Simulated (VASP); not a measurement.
# CeIn5Rh (P1) in VASP: single point with LDA

Aim: the single point of CeIn5Rh with LDA.

Program: VASP 6.6.1. These are calculated values, not measurements. Logs are shortened: lines on timing, memory, paths and dates and some standing lists are left out, and cuts for length are marked.

## 1. The cell of the first run

The typed cell holds 14 atoms: a = 6.855 Å, b = 6.855 Å, c = 7.780 Å, α = 90.00°, β = 90.00°, γ = 90.00°.

## 2. Single point, LDA

INCAR reads:

```
PREC = Accurate ; ENCUT = 450
EDIFF = 1E-6 ; ISMEAR = -1
SIGMA = 0.3 ; LREAL = False
LASPH = True ; NELM = 300
ALGO = All ; ISIF = 2
LWAVE = False ; LCHARG = False
GGA = CA ; NBANDS = 105
GGA_COMPAT = False ; LMAXMIX = 6
ISEARCH = 1 ; KPAR = 2
```

KPOINTS reads:

```
regular mesh
0
Gamma
  2 2 2
```

POSCAR reads:

```
CeIn5Rh
1.0
   -4.8470720000     -4.8470720000      0.0000000000
    4.8470720000     -4.8470720000      0.0000000000
    0.0000000000      0.0000000000      7.7795070000
Ce In Rh
2 10 2
Direct
    0.4591638003      0.4710266322     -0.0432289604
    0.0004848288     -0.1124905923     -0.0363262094
   -0.0950161252      0.4248028501      0.0490519515
    0.3448473635      0.9600847687      0.6864316723
    0.3213280100      0.2126232084      0.2433573233
    0.2659646896      0.6572111988      0.3577347511
    0.0841023199      0.3637969479      0.6416730520
    0.4529332347     -0.1314401767      0.1079245767
    0.6245523070      0.2047112153      0.7134128165
    0.7282540882      0.6753561738      0.2363388837
    0.7808115910      0.2063823273      0.3829677125
    0.6981121799      0.7737042074      0.6924089149
    0.5957514145      0.5134543081      0.5050834198
    0.0190940015     -0.0136267833      0.5690206333
```

Potentials or basis: VASP PAW LDA potentials, release 64 (Ce, In_d, Rh_pv).

Run with:

```sh
$ cat potpaw_LDA.64/Ce/POTCAR potpaw_LDA.64/In_d/POTCAR potpaw_LDA.64/Rh_pv/POTCAR > POTCAR
$ mpirun -np 4 vasp_std > vasp.out
```

OUTCAR:

```text
PREC = Accurate
   ENCUT = 450
   EDIFF = 1E-6
   ISMEAR = -1
   LREAL = False
   LASPH = True
   NELM = 300
   ISIF = 2
   GGA = CA

 ion  position               nearest neighbor table
   1  0.459  0.471  0.957-   9 2.86   8 2.97   5 3.00   3 3.16  10 3.18  12 3.35
   2  0.000  0.888  0.964-  12 3.06  14 3.15  10 3.18   4 3.24   8 3.30   3 3.31
   3  0.905  0.425  0.049-  10 2.56  11 3.12   1 3.16   2 3.31   7 3.42   5 3.54   9 3.58   6 3.80
                            12 3.93
   4  0.345  0.960  0.686-  14 2.42   9 2.56  12 2.74   2 3.24   7 3.31   6 3.34   8 3.42   5 3.86

   5  0.321  0.213  0.243-   8 2.74   1 3.00   6 3.20  11 3.33  13 3.45   3 3.54  14 3.62   7 3.65
                             4 3.86  11 3.86   6 3.93
   6  0.266  0.657  0.358-  13 2.72   8 2.74   5 3.20   7 3.24  14 3.26  10 3.31   4 3.34   3 3.80
                            10 3.81   5 3.93  12 4.02
   7  0.084  0.364  0.642-  14 2.69  11 3.09   6 3.24   4 3.31   9 3.38   3 3.42   5 3.65  13 3.66
                            12 3.88   9 3.90
   8  0.453  0.869  0.108-  10 2.51   5 2.74   6 2.74   1 2.97   2 3.30   4 3.42  12 3.70  11 3.87
                             9 4.01
   9  0.625  0.205  0.713-   4 2.56  13 2.67  11 2.78   1 2.86  12 3.00  14 3.29   7 3.38   3 3.58
                             7 3.90  12 3.94   8 4.01
  10  0.728  0.675  0.236-   8 2.51  13 2.54   3 2.56   1 3.18   2 3.18   6 3.31  11 3.43  12 3.62
                             6 3.81  11 3.83
  11  0.781  0.206  0.383-  13 2.63  14 2.65   9 2.78   7 3.09   3 3.12   5 3.33  10 3.43  10 3.83
                             5 3.86  12 3.86   8 3.87
  12  0.698  0.774  0.692-  13 2.41   4 2.74  14 2.81   9 3.00   2 3.06   1 3.35  10 3.62   8 3.70
                            11 3.86   7 3.88   3 3.93   9 3.94   6 4.02
  13  0.596  0.513  0.505-  12 2.41  10 2.54  11 2.63   9 2.67   6 2.72   5 3.45   7 3.66
  14  0.019  0.986  0.569-   4 2.42  11 2.65   7 2.69  12 2.81   2 3.15   6 3.26   9 3.29   5 3.62

  LATTYP: Found a simple tetragonal cell.
 ALAT       =     6.8547949602
 C/A-ratio  =     1.1349000291

  Lattice vectors:

 A1 = (  -4.8470720000,  -4.8470720000,   0.0000000000)
 A2 = (   4.8470720000,  -4.8470720000,   0.0000000000)
 A3 = (   0.0000000000,   0.0000000000,   7.7795070000)

Analysis of symmetry for initial positions (statically):
=====================================================================
 Subroutine PRICEL returns:
 Original cell was already a primitive cell.

 Routine SETGRP: Setting up the symmetry group for a
 simple tetragonal supercell.

 Subroutine GETGRP returns: Found  1 space group operations
 (whereof  1 operations were pure point group operations)
 out of a pool of 16 trial point group operations.

The static configuration has the point symmetry C_1 .

Analysis of symmetry for dynamics (positions and initial velocities):
=====================================================================
 Subroutine PRICEL returns:
 Original cell was already a primitive cell.

 Routine SETGRP: Setting up the symmetry group for a
 simple tetragonal supercell.

 Subroutine GETGRP returns: Found  1 space group operations
 (whereof  1 operations were pure point group operations)
 out of a pool of 16 trial point group operations.

The dynamic configuration has the point symmetry C_1 .

 Subroutine INISYM returns: Found  1 space group operations
 (whereof  1 operations are pure point group operations),
 and found     1 'primitive' translations

----------------------------------------------------------------------------------------

                                     Primitive cell

  volume of cell :     365.5451

  direct lattice vectors                    reciprocal lattice vectors
    -4.847072000 -4.847072000  0.000000000    -0.103155059 -0.103155059  0.000000000
     4.847072000 -4.847072000  0.000000000     0.103155059 -0.103155059  0.000000000
     0.000000000  0.000000000  7.779507000     0.000000000  0.000000000  0.128542850

  length of vectors
     6.854794960  6.854794960  7.779507000     0.145883284  0.145883284  0.128542850

  position of ions in fractional coordinates (direct lattice)
     0.459163800  0.471026632  0.956771040
     0.000484829  0.887509408  0.963673791
     0.904983875  0.424802850  0.049051951
     0.344847364  0.960084769  0.686431672
     0.321328010  0.212623208  0.243357323
     0.265964690  0.657211199  0.357734751
     0.084102320  0.363796948  0.641673052
     0.452933235  0.868559823  0.107924577
     0.624552307  0.204711215  0.713412816
     0.728254088  0.675356174  0.236338884
     0.780811591  0.206382327  0.382967712
     0.698112180  0.773704207  0.692408915
     0.595751415  0.513454308  0.505083420
     0.019094002  0.986373217  0.569020633

  ion indices of the primitive-cell ions
   primitive index   ion index
                 1           1
                 2           2
                 3           3
                 4           4
                 5           5
                 6           6
                 7           7
                 8           8
                 9           9
                10          10
                11          11
                12          12
                13          13
                14          14

----------------------------------------------------------------------------------------

 KPOINTS: regular mesh

Automatic generation of k-mesh.
 Grid dimensions read from file:
 generate k-points for:    2    2    2

 Generating k-lattice:

  Cartesian coordinates                     Fractional coordinates (reciprocal lattice)
    -0.051577530 -0.051577530  0.000000000     0.500000000  0.000000000  0.000000000
     0.051577530 -0.051577530  0.000000000     0.000000000  0.500000000  0.000000000
     0.000000000  0.000000000  0.064271425     0.000000000  0.000000000  0.500000000

  Length of vectors
     0.072941642  0.072941642  0.064271425

  Shift w.r.t. Gamma in fractional coordinates (k-lattice)
     0.000000000  0.000000000  0.000000000

 Subroutine IBZKPT returns following result:
 ===========================================

 Found      8 irreducible k-points:

 Following reciprocal coordinates:
            Coordinates               Weight
  0.000000  0.000000  0.000000      1.000000
  0.500000  0.000000  0.000000      1.000000
  0.000000  0.500000  0.000000      1.000000
  0.500000  0.500000  0.000000      1.000000
  0.000000  0.000000  0.500000      1.000000
  0.500000  0.000000  0.500000      1.000000
  0.000000  0.500000  0.500000      1.000000
  0.500000  0.500000  0.500000      1.000000
   k-points           NKPTS =      8   k-points in BZ     NKDIM =      8   number of bands    NBANDS=    106
   number of dos      NEDOS =    301   number of ions     NIONS =     14
   total plane-waves  NPLWV = 124416
   dimension x,y,z NGX =    48 NGY =   48 NGZ =   54
   dimension x,y,z NGXF=    96 NGYF=   96 NGZF=  108
   ions per type =               2  10   2
   NGX,Y,Z   is equivalent  to a cutoff of  11.64, 11.64, 11.54 a.u.
   NGXF,Y,Z  is equivalent  to a cutoff of  23.28, 23.28, 23.08 a.u.
 SYSTEM =  unknown system
   PREC   = accura    normal or accurate (medium, high low for compatibility)
   ISTART =      0    job   : 0-new  1-cont  2-samecut
   ICHARG =      2    charge: 1-file 2-atom 10-const
   ISPIN  =      1    spin polarized calculation?
   LNONCOLLINEAR =      F non collinear calculations
   LSORBIT =      F    spin-orbit coupling
   LASPH  =      T    aspherical Exc in radial PAW
   ENCUT  =  450.0 eV  33.07 Ry    5.75 a.u.  11.86 11.86 13.46*2*pi/ulx,y,z
   NELM   =    300;   NELMIN=  2; NELMDL= -5     # of ELM steps
   EDIFF  = 0.1E-05   stopping-criterion for ELM
   LREAL  =      F    real-space projection
   EDIFFG = 0.1E-04   stopping-criterion for IOM
   NSW    =      0    number of steps for IOM
   IBRION =     -1    ionic relax: 0-MD 1-quasi-New 2-CG
   NFREE  =      0    steps in history (QN), initial steepest desc. (CG)
   ISIF   =      2    stress and relaxation
   ISYM   =      2    0-nonsym 1-usesym 2-fastsym
   POTIM  = 0.5000    time-step for ionic-motion
   TEBEG  =    0.0;   TEEND  =   0.0 temperature during run
   PSTRESS=    0.0 pullay stress
   NELECT =     184.0000    total number of electrons
   NUPDOWN=      -1.0000    fix difference up-down
   EMIN   =  10.00;   EMAX   =-10.00  energy-range for DOS
   EFERMI =   0.00;   METHOD = LEGACY
   ISMEAR =    -1;   SIGMA  =   0.30  broadening in eV -4-tet -1-fermi 0-gaus
   EFERMI_NEDOS =   21; number of points for ismear=-14 and -15
   IALGO  =     58    algorithm
   IMIX   =      4    mixing-type and parameters
     AMIX     =   0.40;   BMIX     =  1.00
     AMIX_MAG =   1.60;   BMIX_MAG =  1.00
  volume/ion in A,a.u.               =      26.11       176.20
  Fermi-wavevector in a.u.,A,eV,Ry     =   1.302268  2.460930 23.074154  1.695902
  Thomas-Fermi vector in A             =   2.433347
   LORBIT       =      0    0 simple, 1 ext, 2 COOP (PROOUT), +10 PAW based schemes
   GGA     = CA    functional components
   LHFCALC =     F    Hartree Fock is set to
   AEXX    =    0.0000 exact exchange contribution
   IVDW    =     0    specifies the selected vdW correction
   LEPSILON=     F    determine dielectric tensor
   LRPA    =     F    only Hartree local field effects (RPA)
 non-spin polarized calculation
  energy-cutoff  :      450.00
  volume of cell :      365.55
 maximum number of plane-waves:      7992
 NGX is ok and might be reduce to    48

 number of electron     184.0000021 magnetization

 Free energy of the ion-electron system (eV)
  ---------------------------------------------------
  ext. energy  EPLUGINS =         0.00000000
  ---------------------------------------------------
  free energy    TOTEN  =       -62.95876049 eV

  energy without entropy =      -58.76739884  energy(sigma->0) =      -60.86307967

 E-fermi :   7.0170     XC(G=0): -10.5521

 val. band max:        6.9957818866   @ k =   0.0000   0.5000   0.0000
 cond. band min:       7.0352047989   @ k =   0.0000   0.0000   0.0000
 fundamental gap:      0.0394229123
 Fermi energy:         7.0169874622

 k-point     1 :       0.0000    0.0000    0.0000
  band No.  band energies     occupation
      1     -38.6144      2.00000
      2     -38.5984      2.00000
      3     -38.5665      2.00000
      4     -38.4622      2.00000
      5     -38.3956      2.00000
      6     -38.3912      2.00000
[... 96 lines left out ...]
    103       7.8308      0.12544
    104       7.8476      0.11873

 k-point     2 :       0.5000    0.0000    0.0000
  band No.  band energies     occupation
      1     -38.6144      2.00000
      2     -38.5984      2.00000
      3     -38.5665      2.00000
      4     -38.4622      2.00000
      5     -38.3956      2.00000
      6     -38.3912      2.00000
[... 634 lines left out ...]
 k-point     8 :       0.5000    0.5000    0.5000
  band No.  band energies     occupation
      1     -38.6144      2.00000
      2     -38.5984      2.00000
      3     -38.5665      2.00000
      4     -38.4622      2.00000
      5     -38.3956      2.00000
      6     -38.3912      2.00000
[... 96 lines left out ...]
    103       7.8433      0.12055
    104       7.8796      0.10736
 [bands above 104 left out]

------------------------ aborting loop because EDIFF is reached ----------------------------------------

  FORCE on cell =-STRESS in cart. coord.  units (eV):
  Direction    XX          YY          ZZ          XY          YZ          ZX
  --------------------------------------------------------------------------------------
  -------------------------------------------------------------------------------------
  Total        6.5648212      5.3757131      0.8438290     -0.3428823     -1.9542041      2.6622683
  in kB       28.7734852     23.5616474      3.6984865     -1.5028466     -8.5652389     11.6686708
  external PRESSURE =      18.6778730 kB  Pullay stress =       0.0000000 kB

 VOLUME and BASIS-vectors are now :
 -----------------------------------------------------------------------------
  energy-cutoff  :      450.00
  volume of cell :      365.55
      direct lattice vectors                 reciprocal lattice vectors
    -4.847072000 -4.847072000  0.000000000    -0.103155059 -0.103155059  0.000000000
     4.847072000 -4.847072000  0.000000000     0.103155059 -0.103155059  0.000000000
     0.000000000  0.000000000  7.779507000     0.000000000  0.000000000  0.128542850

 POSITION                                       TOTAL-FORCE (eV/Angst)
 -----------------------------------------------------------------------------------
      0.05750     -4.50870      7.44321         1.167429      0.527382     -0.205746
      4.29947     -4.30417      7.49691         0.662699     -0.761005      0.400660
     -2.32747     -6.44557      0.38160        -2.728509      0.010485     -1.442501
      2.98210     -6.32510      5.34010        -0.492841      1.312139      0.346438
     -0.52690     -2.58810      1.89320         0.727195      0.553811      1.293968
      1.89640     -4.47470      2.78300         0.482068      0.831528      1.060800
      1.35570     -2.17100      4.99190         0.019841     -0.317426      0.283768
      2.01457     -6.40537      0.83960         2.399170     -0.934769     -1.911956
     -2.03500     -4.01950      5.55000        -1.405453     -1.886586      0.063901
     -0.25640     -6.80340      1.83860        -0.589113     -1.626944      2.520823
     -2.78430     -4.78500      2.97930        -0.533953     -0.016636     -1.414011
      0.36640     -7.13400      5.38660        -0.631480     -1.432365      0.292409
     -0.39890     -5.37640      3.92930        -0.136057      2.400444     -0.780404
      4.68847     -4.87357      4.42670         1.059003      1.339943     -0.508149
 -----------------------------------------------------------------------------------
    total drift:                               -0.000198      0.000582      0.001811

  FREE ENERGIE OF THE ION-ELECTRON SYSTEM (eV)
  ---------------------------------------------------
  free  energy   TOTEN  =       -62.9587604946 eV

  energy  without entropy=      -58.7673062342  energy(sigma->0) =      -60.86303336
```

It took 13 min on 4 MPI ranks of Intel Xeon Platinum 8259CL at 2.50GHz (Skylake/Cascade Lake), shared host; peak memory 0.41 GiB.

Results:

* Free energy: -62.9588 eV
* Pressure: 1.9 GPa
* Largest force: 3.207 eV/Å
* Band gap on the k mesh: zero (bands 92 and 93 overlap by 0.25 eV)

Forces in eV/Å, atoms in the order of the input:
```
Ce   1.167  0.527 -0.206
Ce   0.663 -0.761  0.401
In  -2.729  0.010 -1.443
In  -0.493  1.312  0.346
In   0.727  0.554  1.294
In   0.482  0.832  1.061
In   0.020 -0.317  0.284
In   2.399 -0.935 -1.912
In  -1.405 -1.887  0.064
In  -0.589 -1.627  2.521
In  -0.534 -0.017 -1.414
In  -0.631 -1.432  0.292
Rh  -0.136  2.400 -0.780
Rh   1.059  1.340 -0.508
```

Caveat: the k points lie up to 0.46 Å⁻¹ apart; so wide a smearing shifts energies and pressures; spin-orbit coupling is left out, which moves the levels of the heavy elements; semilocal functionals describe open f shells poorly, which spoils levels, moments and volumes; forces of over 1 eV/Å act on the atoms, so gaps and moduli don't describe the material at rest. Spin polarisation is off, so any magnetic state and its effect on volume and gap are missing.

The gap in the log of VASP goes by the Fermi energy; the results here count the filled bands.